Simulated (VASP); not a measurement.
A run of VASP 6.6.1:

File INCAR:

```
SYSTEM = CoH4
  PREC = Accurate
  ENCUT = 540
  EDIFF = 1E-6
  ISMEAR = 0
  SIGMA = 0.1
  LREAL = .False.
  LASPH = .True.
  NELM = 300
  ALGO = All
  ISIF = 2
  LWAVE = .False.
  LCHARG = .True.
  ISPIN = 2
  MAGMOM = 3 0 0 0 0
  LORBIT = 11
  LMAXMIX = 4
  GGA = PE
  LVHAR = .True.
  NBANDS = 18
  GGA_COMPAT = .False.
  ISEARCH = 1
  KPAR = 4
```

File KPOINTS:

```
regular mesh
0
Gamma
  12 12 2
  0 0 0
```

The input POSCAR:

```
CoH4
1.0
    2.3713579900      0.0000000000      0.0000000000
   -1.1856790000      2.0536562600      0.0000000000
    0.0000000000      0.0000000000      7.6250574700
Co H
1 4
Direct
    0.0000000000      0.0000000000      0.0000000000
    0.3333333300      0.6666666700      0.8658552800
    0.3333333300      0.6666666700      0.3767953500
    0.6666666700      0.3333333300      0.1341447200
    0.6666666700      0.3333333300      0.6232046500
```

Potentials or basis: VASP PAW PBE potentials, release 64 (Co, H).

Run with:

```console
$ cat potpaw_PBE.64/Co/POTCAR potpaw_PBE.64/H/POTCAR > POTCAR
$ mpirun -np 4 vasp_std > vasp.out
```

Hardware: 4 MPI ranks on Intel(R) Xeon(R) Platinum 8559C (Emerald Rapids) (shared host).

Task: Estimate the wall time of this run.

Result: Run time: 89 s on 4 MPI ranks on Intel(R) Xeon(R) Platinum 8559C (Emerald Rapids), on a shared host, peak memory 0.22 GiB a rank. Counts: scf iterations 66, k points 38.
